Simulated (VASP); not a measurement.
Input of a VASP 6.6.1 run:

File INCAR:

```
  PREC = Accurate
  ENCUT = 500
  EDIFF = 1E-6
  ISMEAR = 0
  SIGMA = 0.05
  LREAL = F
  LASPH = T
  NELM = 120
  ALGO = Normal
  ISIF = 2
  LWAVE = F
  LCHARG = F
  GGA = PS
  NBANDS = 14
  GGA_COMPAT = F
```

File KPOINTS:

```
Automatic mesh
0
Gamma
  4 4 4
```

File POSCAR:

```
FrS
1.0
    4.4599557640      0.0000000000      0.0000000000
    0.0000000000      4.4599557640      0.0000000000
    0.0000000000      0.0000000000      4.4599557640
Fr S
1 1
Direct
    0.0000000000      0.0000000000      0.0000000000
    0.5000000000      0.5000000000      0.5000000000
```

Potentials or basis: VASP PAW PBE potentials, release 64 (Fr_sv, S).

Run with:

```console
$ cat potpaw_PBE.64/Fr_sv/POTCAR potpaw_PBE.64/S/POTCAR > POTCAR
$ mpirun -np 1 vasp_std > vasp.out
```

(1) What does it give for the band gap on the k mesh?

(2) What does it give for the pressure?

Results:

(1) zero (an odd number of electrons rules out a gap without spin polarisation).

(2) -2.4 GPa.

Caveat: the PAW data sets were made with another functional, which shifts forces and pressure a little; spin-orbit coupling is left out, which moves the levels of the heavy elements; an odd number of electrons without spin polarisation forces a metal; a magnetic or distorted state may lie lower.

Run time: the PBEsol single point behind this (2 atoms in its input) took 12 s (wall time) on one MPI rank of AMD EPYC 7R13 (Zen 3). The host was shared, so the time is rough.
